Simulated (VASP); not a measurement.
# SnH2 (Fm-3m) in VASP: settings compared, part 2 of 2

VASP 6.6.1.

## (4) Single point, PBE-based screened hybrid with 30 % exact exchange

Input file POSCAR:

```
SnH2
1.0
    0.0000000000      2.6545080103      2.6545080103
    2.6545080103      0.0000000000      2.6545080103
    2.6545080103      2.6545080103      0.0000000000
Sn H
1 2
Direct
    0.0000000000      0.0000000000      0.0000000000
    0.2500000000      0.2500000000      0.2500000000
    0.7500000000      0.7500000000      0.7500000000
```

Input file INCAR.step1:

```
ALGO = Normal
EDIFF = 1E-5
ENCUT = 400
GGA = PE
GGA_COMPAT = False
ISIF = 2
ISMEAR = -1
LASPH = True
LREAL = False
LWAVE = True
NBANDS = 15
NELM = 120
PREC = Accurate
SIGMA = 0.02
```

Input file INCAR.step2:

```
AEXX = 0.3
ALGO = Normal
EDIFF = 1E-6
ENCUT = 400
GGA = PE
GGA_COMPAT = False
HFSCREEN = 0.3
ISIF = 2
ISMEAR = -1
ISTART = 1
LASPH = True
LCHARG = True
LELF = True
LHFCALC = True
LREAL = False
LVHAR = True
LWAVE = False
NBANDS = 15
NELM = 120
PREC = Accurate
PRECFOCK = Normal
SIGMA = 0.02
```

Input file KPOINTS:

```
k-points
0
Gamma
  4 4 4
```

Potentials or basis: VASP PAW PBE potentials, release 64 (Sn_d, H).

The run is started by

```bash
$ cat potpaw_PBE.64/Sn_d/POTCAR potpaw_PBE.64/H/POTCAR > POTCAR
$ cp INCAR.step1 INCAR
$ mpirun -np 1 vasp_std > vasp.out
$ cp INCAR.step2 INCAR
$ mpirun -np 1 vasp_std > vasp.out
```

OUTCAR:

```text
AEXX = 0.3
   EDIFF = 1E-6
   ENCUT = 400
   GGA = PE
   HFSCREEN = 0.3
   ISIF = 2
   ISMEAR = -1
   ISTART = 1
   LASPH = True
   LHFCALC = True
   LREAL = False
   NELM = 120
   PREC = Accurate
   PRECFOCK = Normal

 ion  position               nearest neighbor table
   1  0.000  0.000  0.000-   3 2.30   3 2.30   3 2.30   2 2.30   3 2.30   2 2.30   2 2.30   2 2.30

   2  0.250  0.250  0.250-   1 2.30   1 2.30   1 2.30   1 2.30
   3  0.750  0.750  0.750-   1 2.30   1 2.30   1 2.30   1 2.30

  LATTYP: Found a face centered cubic cell.
 ALAT       =     5.3090160206

  Lattice vectors:

 A1 = (   0.0000000000,   2.6545080103,   2.6545080103)
 A2 = (   2.6545080103,   0.0000000000,   2.6545080103)
 A3 = (   2.6545080103,   2.6545080103,   0.0000000000)

Analysis of symmetry for initial positions (statically):
=====================================================================
 Subroutine PRICEL returns:
 Original cell was already a primitive cell.

 Routine SETGRP: Setting up the symmetry group for a
 face centered cubic supercell.

 Subroutine GETGRP returns: Found 48 space group operations
 (whereof 48 operations were pure point group operations)
 out of a pool of 48 trial point group operations.

The static configuration has the point symmetry O_h .

Analysis of symmetry for dynamics (positions and initial velocities):
=====================================================================
 Subroutine PRICEL returns:
 Original cell was already a primitive cell.

 Routine SETGRP: Setting up the symmetry group for a
 face centered cubic supercell.

 Subroutine GETGRP returns: Found 48 space group operations
 (whereof 48 operations were pure point group operations)
 out of a pool of 48 trial point group operations.

[... 118 lines left out ...]
   HFSCREEN=    0.3000 screening length (either q_TF or 0.3 A-1)
   HFSCREENC=   0.3000 screening length for correlation (either q_TF or 0.3 A-1)
   ENCUTFOCK=  -1.0 apply spherical cutoff to Coloumb kernel
   IVDW    =     0    specifies the selected vdW correction
   LEPSILON=     F    determine dielectric tensor
   LRPA    =     F    only Hartree local field effects (RPA)
 non-spin polarized calculation
  energy-cutoff  :      400.00
  volume of cell :       37.41
 maximum number of plane-waves:       700
  NGX = 20; NGY = 20; NGZ = 20

 number of electron      16.0000002 magnetization

 Free energy of the ion-electron system (eV)
  ---------------------------------------------------
  ext. energy  EPLUGINS =         0.00000000
  ---------------------------------------------------
  free energy    TOTEN  =       -10.58056534 eV

  energy without entropy =      -10.57806531  energy(sigma->0) =      -10.57931533

 E-fermi :   6.6364     XC(G=0):  -7.9709

 val. band max:        6.5826226245   @ k =   0.5000   0.5000   0.0000
 cond. band min:       6.6491668212   @ k =   0.5000   0.0000   0.0000
 fundamental gap:      0.0665441967
 Fermi energy:         6.6363888367

 k-point     1 :       0.0000    0.0000    0.0000
  band No.  band energies     occupation
      1     -18.4084      2.00000
      2     -18.4084      2.00000
      3     -18.4084      2.00000
      4     -18.3695      2.00000
      5     -18.3695      2.00000
      6      -7.1090      2.00000
      7       4.7263      2.00000
      8      11.1859      0.00000
      9      11.1859      0.00000
     10      11.1859      0.00000
     11      11.9606      0.00000
     12      14.5256      0.00000
     13      14.5256      0.00000
     14      14.5256      0.00000
[... 113 lines left out ...]
      2     -18.4052      2.00000
      3     -18.3876      2.00000
      4     -18.3568      2.00000
      5     -18.3405      2.00000
      6      -0.5225      2.00000
      7      -0.2521      2.00000
      8      -0.2521      2.00000
      9       5.0917      2.00000
     10      11.8364      0.00000
     11      11.8364      0.00000
     12      14.7434      0.00000
     13      16.7508      0.00000
     14      22.2936      0.00000
     15      22.2936      0.00000

------------------------ aborting loop because EDIFF is reached ----------------------------------------

  FORCE on cell =-STRESS in cart. coord.  units (eV):
  Direction    XX          YY          ZZ          XY          YZ          ZX
  --------------------------------------------------------------------------------------
  -------------------------------------------------------------------------------------
  Total       -0.4318802     -0.4318802     -0.4318802      0.0000000      0.0000000      0.0000000
  in kB      -18.4965945    -18.4965945    -18.4965945      0.0000000      0.0000000      0.0000000
  external PRESSURE =     -18.4965945 kB  Pullay stress =       0.0000000 kB

 VOLUME and BASIS-vectors are now :
 -----------------------------------------------------------------------------
  energy-cutoff  :      400.00
  volume of cell :       37.41
      direct lattice vectors                 reciprocal lattice vectors
     0.000000000  2.654508010  2.654508010    -0.188358821  0.188358821  0.188358821
     2.654508010  0.000000000  2.654508010     0.188358821 -0.188358821  0.188358821
     2.654508010  2.654508010  0.000000000     0.188358821  0.188358821 -0.188358821

 POSITION                                       TOTAL-FORCE (eV/Angst)
 -----------------------------------------------------------------------------------
      0.00000      0.00000      0.00000         0.000000      0.000000      0.000000
      1.32725      1.32725      1.32725         0.000000     -0.000000     -0.000000
      3.98176      3.98176      3.98176        -0.000000     -0.000000     -0.000000
 -----------------------------------------------------------------------------------
    total drift:                               -0.000002     -0.000002     -0.000002

  FREE ENERGIE OF THE ION-ELECTRON SYSTEM (eV)
  ---------------------------------------------------
  free  energy   TOTEN  =       -10.5805653404 eV

  energy  without entropy=      -10.5780653143  energy(sigma->0) =      -10.57931533
```

OSZICAR.step1:

```text
N       E                     dE             d eps       ncg     rms          rms(c)
DAV:   1     0.800829508514E+02    0.80083E+02   -0.69321E+03   240   0.125E+03
DAV:   2    -0.357738348284E+01   -0.83660E+02   -0.80290E+02   261   0.277E+02
DAV:   3    -0.936546164401E+01   -0.57881E+01   -0.57715E+01   303   0.688E+01
DAV:   4    -0.948864815800E+01   -0.12319E+00   -0.12317E+00   296   0.109E+01
DAV:   5    -0.949328768863E+01   -0.46395E-02   -0.46395E-02   340   0.198E+00    0.345E+00
DAV:   6    -0.917437526260E+01    0.31891E+00   -0.16304E-01   329   0.439E+00    0.165E+00
DAV:   7    -0.911226851680E+01    0.62107E-01   -0.13959E-01   315   0.263E+00    0.468E-01
DAV:   8    -0.911213755743E+01    0.13096E-03   -0.19290E-02   319   0.138E+00    0.190E-01
DAV:   9    -0.911282418015E+01   -0.68662E-03   -0.13457E-03   262   0.258E-01    0.368E-02
DAV:  10    -0.911289230776E+01   -0.68128E-04   -0.19272E-04   289   0.138E-01    0.333E-02
DAV:  11    -0.911291423697E+01   -0.21929E-04   -0.79052E-05   276   0.564E-02    0.265E-02
DAV:  12    -0.911289313600E+01    0.21101E-04   -0.22448E-05   283   0.337E-02    0.876E-04
DAV:  13    -0.911289325550E+01   -0.11950E-06   -0.17843E-06   141   0.788E-03
   1 F= -.91128933E+01 E0= -.91120419E+01  d E =-.170275E-02
```

Run time: 3 min. Hardware: 1 thread of Intel Xeon 8481C, shared host; peak memory 0.24 GiB.

What came out:

| Item | Value |
| --- | --- |
| Free energy | -10.5806 eV |
| Pressure | -1.8 GPa |
| Band gap on the k mesh | zero (bands 8 and 9 overlap by 6.09 eV) |

Caveat: the k points lie up to 0.51 Å⁻¹ apart, too coarse for converged energies and pressures of a metal; the structure was generated, so it needn't be the stable form of SnH2; the PAW data sets were made with another functional, which shifts forces and pressure a little; spin-orbit coupling is left out, which moves the levels of the heavy elements.

## (5) Overview

| level | k mesh | cutoff (eV) | grid for exact exchange (PRECFOCK) | share of exact exchange | screening parameter | gap on the mesh (eV) | pressure (GPa) |
| --- | --- | --- | --- | --- | --- | --- | --- |
| PBE-based screened hybrid with 35 % exact exchange | 4 × 4 × 4 | 400 | Normal | 0.35 | 0.5 1/Å | none | -1.8 |
| PBEsol+D3(BJ) | 6 × 6 × 6 | 500 | - | - | - | none | 2.9 |
| PBE-based screened hybrid with 30 % exact exchange | 4 × 4 × 4 | 400 | Normal | 0.3 | 0.3 1/Å | none | -1.8 |

Alike in all rows: task single point; potentials or basis VASP PAW PBE potentials, release 64 (Sn_d, H); no spin polarisation; cell as given; smearing fermi-dirac 0.02 eV.

Caveats: some runs use coarse meshes; the structure was generated, so it needn't be the stable form of SnH2; the PAW data sets were made with another functional, which shifts forces and pressure a little; spin-orbit coupling is left out, which moves the levels of the heavy elements.

Absolute energies hang on the potentials; compare differences alone.

The gap in the log of VASP goes by the Fermi energy; the results here count the filled bands.